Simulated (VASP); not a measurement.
Set up this calculation in VASP 6.6.1, as the native input.

| Item | Value |
| --- | --- |
| Task | single point |
| Functional | r2SCAN |
| Potentials or basis | VASP PAW PBE potentials, release 64 (Ir, O) |
| Cutoff | 660 eV |
| k mesh | 5 × 5 × 6 |
| Occupations | fermi-dirac, width 0.03 eV |
| Spin | collinear spin |
| Starting moments | [0.2, 0.2, 0.0, 0.0, 0.0, 0.0] μB |
| Dipole correction | no |
| Further INCAR settings | ALGO = Normal; EDIFF = 1e-06; NBANDS = 34 |

Crystal: IrO2.

```
Ir O
1.0
     4.50510    0.00000    0.00000
     0.00000    4.50510    0.00000
     0.00000    0.00000    3.15860
Ir O
2 4
Cartesian
  0.0000 0.0000 0.0000
  2.2525 2.2525 1.5793
  1.3862 1.3862 0.0000
  0.8663 3.6388 1.5793
  3.1189 3.1189 0.0000
  3.6388 0.8663 1.5793
```

One way to write it, as run:

POSCAR

```
IrO2
1.0
    4.5051000000      0.0000000000      0.0000000000
    0.0000000000      4.5051000000      0.0000000000
    0.0000000000      0.0000000000      3.1586000000
Ir O
2 4
Direct
    0.0000000000      0.0000000000      0.0000000000
    0.5000000000      0.5000000000      0.5000000000
    0.3077000000      0.3077000000      0.0000000000
    0.1923000000      0.8077000000      0.5000000000
    0.6923000000      0.6923000000      0.0000000000
    0.8077000000      0.1923000000      0.5000000000
```

INCAR.step1

```
PREC     = Accurate       # precision mode
ENCUT    = 660            # plane-wave cutoff, eV
ISMEAR   = -1             # smearing method
SIGMA    = 0.03           # smearing width, eV
LREAL    = F              # projectors in reciprocal space
LASPH    = T              # aspherical terms in the spheres
NELM     = 200            # most SCF steps
ISPIN    = 2              # spin polarisation
MAGMOM   = 0.2 0.2 0 0 0 0 # initial moments
LMAXMIX  = 4              # l up to which the mixer works
NBANDS   = 34             # bands
GGA      = PE             # functional
ALGO     = Normal         # electronic algorithm
EDIFF    = 1E-5           # SCF threshold, eV
LWAVE    = T              # write WAVECAR
LCHARG   = F              # write CHGCAR
GGA_COMPAT= F
```

INCAR.step2

```
PREC     = Accurate       # precision mode
ENCUT    = 660            # plane-wave cutoff, eV
EDIFF    = 1E-6           # SCF threshold, eV
ISMEAR   = -1             # smearing method
SIGMA    = 0.03           # smearing width, eV
LREAL    = F              # projectors in reciprocal space
LASPH    = T              # aspherical terms in the spheres
NELM     = 200            # most SCF steps
ALGO     = Normal         # electronic algorithm
ISIF     = 2              # what is computed and relaxed
LWAVE    = F              # write WAVECAR
LCHARG   = T              # write CHGCAR
ISPIN    = 2              # spin polarisation
MAGMOM   = 0.2 0.2 0 0 0 0 # initial moments
LORBIT   = 11             # projections on sites
LMAXMIX  = 4              # l up to which the mixer works
METAGGA  = R2SCAN         # meta-GGA
LMIXTAU  = T            
LELF     = T              # ELF
LVHAR    = T            
NBANDS   = 34             # bands
ISTART   = 1            
GGA_COMPAT= F
```

KPOINTS

```
regular mesh
0
Gamma
  5 5 6
```

Potentials or basis: VASP PAW PBE potentials, release 64 (Ir, O).

Command:

```console
$ cat potpaw_PBE.64/Ir/POTCAR potpaw_PBE.64/O/POTCAR > POTCAR
$ cp INCAR.step1 INCAR
$ mpirun -np 1 vasp_std > vasp.out
$ cp INCAR.step2 INCAR
$ mpirun -np 1 vasp_std > vasp.out
```

Results of the run:

* Pressure: 2.1 GPa
* Largest force: 0.085 eV/Å
* Band gap on the k mesh: zero (filled and empty bands overlap)
* Net moment: 0.00 μB per cell
* Valence electrons inside the program's atomic spheres: Ir 8.28; O 5.04

Caveat: the PAW data sets were made with another functional, which shifts forces and pressure a little; spin-orbit coupling is left out, which moves the levels of the heavy elements.

It took 15 min on 1 thread of Oxide Virtual Turin-like Processor, on a shared host, peak memory 0.29 GiB.
